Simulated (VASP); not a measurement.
# GaGe3 (Fm-3m) in VASP: further runs, part 2 of 2

VASP 6.6.1. The steps go on from the part before.

### 4 Relaxation of cell and atoms, PBE, target pressure 40 GPa, at which the enthalpy is minimised

This run uses another cell than the first one, of 19.43 Å³/atom.

Input file INCAR:

```
ALGO = Normal ; EDIFF = 1E-7
EDIFFG = -0.01 ; ENCUT = 500
GGA = PE ; GGA_COMPAT = False
IBRION = 2 ; ISIF = 3
ISMEAR = -1 ; LASPH = True
LCHARG = False ; LREAL = False
LWAVE = False ; NELM = 120
NELMIN = 4 ; NSW = 80
PREC = Accurate ; PSTRESS = 400.0
SIGMA = 0.1
```

Input file KPOINTS:

```
k-points
0
Gamma
  5 5 5
```

Input file POSCAR:

```
GaGe3
1.0
    0.0000000000      3.3871700000      3.3871700000
    3.3871700000      0.0000000000      3.3871700000
    3.3871700000      3.3871700000      0.0000000000
Ga Ge
1 3
Direct
    0.0000000000      0.0000000000      0.0000000000
    0.2500000000      0.2500000000      0.2500000000
    0.7500000000      0.7500000000      0.7500000000
    0.5000000000      0.5000000000      0.5000000000
```

Potentials or basis: VASP PAW PBE potentials, release 64 (Ga_d, Ge_d).

Run with:

```console
> cat potpaw_PBE.64/Ga_d/POTCAR potpaw_PBE.64/Ge_d/POTCAR > POTCAR
> mpirun -np 1 vasp_std > vasp.out
```

OUTCAR:

```text
EDIFF = 1E-7
   EDIFFG = -0.01
   ENCUT = 500
   GGA = PE
   IBRION = 2
   ISIF = 3
   ISMEAR = -1
   LASPH = True
   LREAL = False
   NELM = 120
   NELMIN = 4
   NSW = 80
   PREC = Accurate
   PSTRESS = 400.0

 ion  position               nearest neighbor table
   1  0.000  0.000  0.000-
   2  0.250  0.250  0.250-
   3  0.750  0.750  0.750-
   4  0.500  0.500  0.500-

  LATTYP: Found a face centered cubic cell.
 ALAT       =     6.7743400000

  Lattice vectors:

 A1 = (   0.0000000000,   3.3871700000,   3.3871700000)
 A2 = (   3.3871700000,   0.0000000000,   3.3871700000)
 A3 = (   3.3871700000,   3.3871700000,   0.0000000000)

Analysis of symmetry for initial positions (statically):
=====================================================================
 Subroutine PRICEL returns:
 Original cell was already a primitive cell.

 Routine SETGRP: Setting up the symmetry group for a
 face centered cubic supercell.

 Subroutine GETGRP returns: Found 48 space group operations
 (whereof 48 operations were pure point group operations)
 out of a pool of 48 trial point group operations.

The static configuration has the point symmetry O_h .

Analysis of symmetry for dynamics (positions and initial velocities):
=====================================================================
 Subroutine PRICEL returns:
 Original cell was already a primitive cell.

 Routine SETGRP: Setting up the symmetry group for a
 face centered cubic supercell.

 Subroutine GETGRP returns: Found 48 space group operations
 (whereof 48 operations were pure point group operations)
 out of a pool of 48 trial point group operations.

The dynamic configuration has the point symmetry O_h .

 Subroutine INISYM returns: Found 48 space group operations
 (whereof 48 operations are pure point group operations),
 and found     1 'primitive' translations

----------------------------------------------------------------------------------------

                                     Primitive cell

  volume of cell :      77.7215

  direct lattice vectors                    reciprocal lattice vectors
     0.000000000  3.387170000  3.387170000    -0.147615856  0.147615856  0.147615856
     3.387170000  0.000000000  3.387170000     0.147615856 -0.147615856  0.147615856
     3.387170000  3.387170000  0.000000000     0.147615856  0.147615856 -0.147615856

  length of vectors
     4.790181752  4.790181752  4.790181752     0.255678163  0.255678163  0.255678163

  position of ions in fractional coordinates (direct lattice)
     0.000000000  0.000000000  0.000000000
     0.250000000  0.250000000  0.250000000
     0.750000000  0.750000000  0.750000000
     0.500000000  0.500000000  0.500000000

  ion indices of the primitive-cell ions
   primitive index   ion index
                 1           1
                 2           2
                 3           3
                 4           4

----------------------------------------------------------------------------------------

 KPOINTS: k-points

Automatic generation of k-mesh.
 Grid dimensions read from file:
[... 31 lines left out ...]
 -0.400000  0.400000  0.200000     24.000000
   k-points           NKPTS =     10   k-points in BZ     NKDIM =     10   number of bands    NBANDS=     33
   number of dos      NEDOS =    301   number of ions     NIONS =      4
   total plane-waves  NPLWV =  46656
   dimension x,y,z NGX =    36 NGY =   36 NGZ =   36
   dimension x,y,z NGXF=    72 NGYF=   72 NGZF=   72
   ions per type =               1   3
   NGX,Y,Z   is equivalent  to a cutoff of  12.49, 12.49, 12.49 a.u.
   NGXF,Y,Z  is equivalent  to a cutoff of  24.99, 24.99, 24.99 a.u.
 SYSTEM =  unknown system
   PREC   = accura    normal or accurate (medium, high low for compatibility)
   ISTART =      0    job   : 0-new  1-cont  2-samecut
   ICHARG =      2    charge: 1-file 2-atom 10-const
   ISPIN  =      1    spin polarized calculation?
   LNONCOLLINEAR =      F non collinear calculations
   LSORBIT =      F    spin-orbit coupling
   LASPH  =      T    aspherical Exc in radial PAW
   ENCUT  =  500.0 eV  36.75 Ry    6.06 a.u.   8.73  8.73  8.73*2*pi/ulx,y,z
   NELM   =    120;   NELMIN=  4; NELMDL= -5     # of ELM steps
   EDIFF  = 0.1E-06   stopping-criterion for ELM
   LREAL  =      F    real-space projection
   EDIFFG = -.1E-01   stopping-criterion for IOM
   NSW    =     80    number of steps for IOM
   IBRION =      2    ionic relax: 0-MD 1-quasi-New 2-CG
   NFREE  =      1    steps in history (QN), initial steepest desc. (CG)
   ISIF   =      3    stress and relaxation
   ISYM   =      2    0-nonsym 1-usesym 2-fastsym
   POTIM  = 0.5000    time-step for ionic-motion
   TEBEG  =    0.0;   TEEND  =   0.0 temperature during run
   PSTRESS=  400.0 pullay stress
   NELECT =      55.0000    total number of electrons
   NUPDOWN=      -1.0000    fix difference up-down
   EMIN   =  10.00;   EMAX   =-10.00  energy-range for DOS
   EFERMI =   0.00;   METHOD = LEGACY
   ISMEAR =    -1;   SIGMA  =   0.10  broadening in eV -4-tet -1-fermi 0-gaus
   EFERMI_NEDOS =   21; number of points for ismear=-14 and -15
   IALGO  =     38    algorithm
   IMIX   =      4    mixing-type and parameters
     AMIX     =   0.40;   BMIX     =  1.00
     AMIX_MAG =   1.60;   BMIX_MAG =  1.00
  volume/ion in A,a.u.               =      19.43       131.12
  Fermi-wavevector in a.u.,A,eV,Ry     =   1.458866  2.756857 28.957143  2.128290
  Thomas-Fermi vector in A             =   2.575500
   LORBIT       =      0    0 simple, 1 ext, 2 COOP (PROOUT), +10 PAW based schemes
   GGA     = PE    functional components
   LHFCALC =     F    Hartree Fock is set to
   AEXX    =    0.0000 exact exchange contribution
   IVDW    =     0    specifies the selected vdW correction
   LEPSILON=     F    determine dielectric tensor
   LRPA    =     F    only Hartree local field effects (RPA)
 conjugate gradient relaxation of ions
 non-spin polarized calculation
  energy-cutoff  :      500.00
  volume of cell :       77.72
 maximum number of plane-waves:      1989
   NGX = 17   NGY = 17   NGZ = 17

--------------------------------------- Ionic step        1  -------------------------------------------

 number of electron      55.0000038 magnetization

 Free energy of the ion-electron system (eV)
  ---------------------------------------------------
  ext. energy  EPLUGINS =         0.00000000
  ---------------------------------------------------
  free energy    TOTEN  =       -15.34950492 eV

  energy without entropy =      -15.25562875  energy(sigma->0) =      -15.30256683

------------------------ aborting loop because EDIFF is reached ----------------------------------------

  FORCE on cell =-STRESS in cart. coord.  units (eV):
  Direction    XX          YY          ZZ          XY          YZ          ZX
  --------------------------------------------------------------------------------------
  -------------------------------------------------------------------------------------
  Total       -0.8490729     -0.8490729     -0.8490729     -0.0000000      0.0000000     -0.0000000
  in kB      -17.5030845    -17.5030845    -17.5030845     -0.0000000      0.0000000     -0.0000000
  external PRESSURE =    -417.5030845 kB  Pullay stress =     400.0000000 kB
[... 67 lines left out ...]
--------------------------------------- Ionic step        3  -------------------------------------------

 number of electron      55.0000020 magnetization

 E-fermi :   9.6890     XC(G=0): -12.6052

 val. band max:        9.6483559437   @ k =   0.2000   0.0000   0.0000
 cond. band min:       9.7263413908   @ k =   0.2000   0.2000   0.0000
 fundamental gap:      0.0779854471
 Fermi energy:         9.6890461130

 k-point     1 :       0.0000    0.0000    0.0000
  band No.  band energies     occupation
      1     -15.4461      2.00000
      2     -15.4461      2.00000
      3     -15.4229      2.00000
      4     -15.4229      2.00000
      5     -15.4229      2.00000
      6     -15.3712      2.00000
[... 384 lines left out ...]
  energy  without entropy=      -14.0671965703  energy(sigma->0) =      -14.09175381

  enthalpy is  TOTEN    =         0.4097988312 eV   P V=       14.5261098813

[... ionic steps 4 to 13 ...]

--------------------------------------- Ionic step       14  -------------------------------------------

 number of electron      55.0000021 magnetization

------------------------ aborting loop because EDIFF is reached ----------------------------------------
[... 75 lines left out ...]
--------------------------------------- Ionic step       16  -------------------------------------------

 number of electron      55.0000017 magnetization

 Free energy of the ion-electron system (eV)
  ---------------------------------------------------
  ext. energy  EPLUGINS =         0.00000000
  ---------------------------------------------------
  free energy    TOTEN  =       -13.53189865 eV

  energy without entropy =      -13.48764780  energy(sigma->0) =      -13.50977323

 E-fermi :  10.2828     XC(G=0): -12.8681

 val. band max:       10.2119952839   @ k =   0.2000   0.0000   0.0000
 cond. band min:      10.4043400285   @ k =   0.2000   0.2000   0.0000
 fundamental gap:      0.1923447446
 Fermi energy:        10.2828018824

 k-point     1 :       0.0000    0.0000    0.0000
  band No.  band energies     occupation
      1     -14.8731      2.00000
      2     -14.8731      2.00000
      3     -14.8383      2.00000
      4     -14.8383      2.00000
      5     -14.8383      2.00000
      6     -14.7929      2.00000
[... 384 lines left out ...]
  energy  without entropy=      -13.4876477984  energy(sigma->0) =      -13.50977323

  enthalpy is  TOTEN    =         0.3235323701 eV   P V=       13.8554310249

 reached required accuracy - stopping structural energy minimisation
```

Wall time 7.2 min (1 thread of Intel Xeon 8481C, shared host); peak memory 0.22 GiB.

Results:

| Item | Value |
| --- | --- |
| Free energy | -13.5319 eV |
| Relaxed volume | 13.87 Å³/atom |
| Relaxed cell | a = 4.281 Å, b = 4.281 Å, c = 4.281 Å, α = 60.00°, β = 60.00°, γ = 60.00° |
| Space group after relaxing (to 0.1 Å) | Fm-3m (No. 225) |
| Energy change on relaxing (the run minimises the enthalpy) | +454.4 meV/atom |
| Ionic steps | 16 |
| Pressure after relaxing | 40.0 GPa |
| Band gap on the k mesh | zero (an odd number of electrons rules out a gap without spin polarisation) |

Step by step:
```
step  energy change (eV)  largest force (eV/Å)  pressure (GPa)  volume (Å³)
   1              0.0000                0.0000           -1.75        77.72
   2             20.9802                0.0000          342.70        33.55
   3              1.2332                0.0000           30.14        58.18
   4              1.5501                0.0000           35.55        56.63
   5              1.8256                0.0000           40.15        55.47
   6              1.7282                0.0000           38.53        55.86
   7              1.7338                0.0000           38.59        55.84
   8              1.7506                0.0000           38.85        55.77
   9              1.7509                0.0000           38.92        55.77
  10              1.7518                0.0000           38.94        55.76
  11              1.7536                0.0000           39.02        55.76
  12              1.7571                0.0000           38.96        55.74
  13              1.7642                0.0000           39.10        55.71
  14              1.7784                0.0000           39.30        55.66
  15              1.8070                0.0000           39.81        55.54
  16              1.8176                0.0000           39.96        55.50
```

Final structure:
```
CELL_PARAMETERS angstrom
0.00000 3.02747 3.02747
3.02747 0.00000 3.02747
3.02747 3.02747 0.00000
ATOMIC_POSITIONS crystal
Ga 0.00000 0.00000 0.00000
Ge 0.25000 0.25000 0.25000
Ge 0.75000 0.75000 0.75000
Ge 0.50000 0.50000 0.50000
```

Caveat: the cell is relaxed towards a set pressure, so the run minimises the enthalpy, not the energy; the volume moved by over 15 % at a fixed basis, so the end points are rough; an odd number of electrons without spin polarisation forces a metal; a magnetic or distorted state may lie lower.

### 5 Summary

```csv
task,cell,gap on the mesh (eV),pressure (GPa)
single point,"a = 4.553 Å, angles 60.0°, 4 atoms",none,10.0
single point,"a = 4.741 Å, angles 60.0°, 4 atoms",none,-0.2
relaxation of cell and atoms,"relaxed to 40 GPa from a = 4.790 Å, angles 60.0°, 4 atoms",none,40.0
```

Alike in all rows: level PBE; potentials or basis VASP PAW PBE potentials, release 64 (Ga_d, Ge_d); no spin polarisation; k mesh 5 × 5 × 5; cutoff (eV) 500; smearing fermi-dirac 0.1 eV.

Caveats: an odd number of electrons without spin polarisation forces a metal; a magnetic or distorted state may lie lower; the cell stands under pressure (at least some runs); the cell is relaxed towards a set pressure, so the run minimises the enthalpy, not the energy (at least some runs); the volume moved by over 15 % at a fixed basis, so the end points are rough (at least some runs).

Total energies depend on the potentials used, so only differences within one code and one set of settings carry meaning.

The gap in the log of VASP goes by the Fermi energy; the results here count the filled bands.